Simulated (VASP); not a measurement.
Pd: relaxation of cell and atoms with PBE

The system is Pd.

```
CELL_PARAMETERS angstrom
0.00000 1.96655 1.96655
1.96655 0.00000 1.96655
1.96655 1.96655 0.00000
ATOMIC_POSITIONS crystal
Pd 0.00000 0.00000 0.00000
```

| Property | Result |
| --- | --- |
| Program | VASP 6.6.1 |
| Task | relaxation of cell and atoms |
| Functional | PBE |
| Potentials or basis | VASP PAW PBE potentials, release 64 (Pd) |
| Cutoff | 500 eV |
| k mesh | 18 × 18 × 18 |
| Occupations | gaussian, width 0.1 eV |
| Spin | no spin polarisation |
| Dipole correction | no |
| Further INCAR settings | ALGO = Normal; EDIFF = 1e-07; IBRION = 2; EDIFFG = -0.005; NSW = 100; ISIF = 3 |

| Item | Value |
| --- | --- |
| Relaxed volume | 15.29 Å³/atom |
| Relaxed cell | a = 2.786 Å, b = 2.786 Å, c = 2.786 Å, α = 60.00°, β = 60.00°, γ = 60.00° |
| Space group after relaxing (to 0.1 Å) | Fm-3m (No. 225) |
| Energy gained by relaxing | 0.2 meV/atom |
| Ionic steps | 3 |
| Pressure after relaxing | 0.0 GPa |
| Band gap on the k mesh | zero (bands 5 and 6 overlap by 1.49 eV) |

Step by step:
```tsv
step	energy change (eV)	largest force (eV/Å)	pressure (GPa)	volume (Å³)
1	0.0000	0.0000	0.94	15.21
2	0.0002	0.0000	-1.21	15.41
3	-0.0002	0.0000	-0.01	15.29
```

Final structure:
```yaml
crystal:
  lattice:
    - [0.00000, 1.97011, 1.97011]
    - [1.97011, 0.00000, 1.97011]
    - [1.97011, 1.97011, 0.00000]
  atoms:
    - { symbol: Pd, position: [0.00000, 0.00000, 0.00000] }
```

Levels at points of the mesh, in eV from the Fermi level:
```
           k point  band 2  band 3  band 4  band 5  band 6  band 7  band 8  band 9
(0.00, 0.00, 0.00)   -2.67   -2.67   -2.67   -1.16   -1.16   17.17   21.75   21.75
(0.50, 0.00, 0.00)   -2.72   -2.72   -0.02   -0.02    1.10    7.04   16.52   20.76
(0.50, 0.50, 0.00)   -4.82   -0.05    0.27    0.27    3.36   10.41   13.02   13.02
```

Run time: 27 s on 1 thread of Intel(R) Xeon(R) Processor (Emerald Rapids) (shared host), peak memory 0.15 GiB.

PBE usually gives volumes a little too large and moduli too small. Zero-point motion and thermal expansion aren't in these numbers.
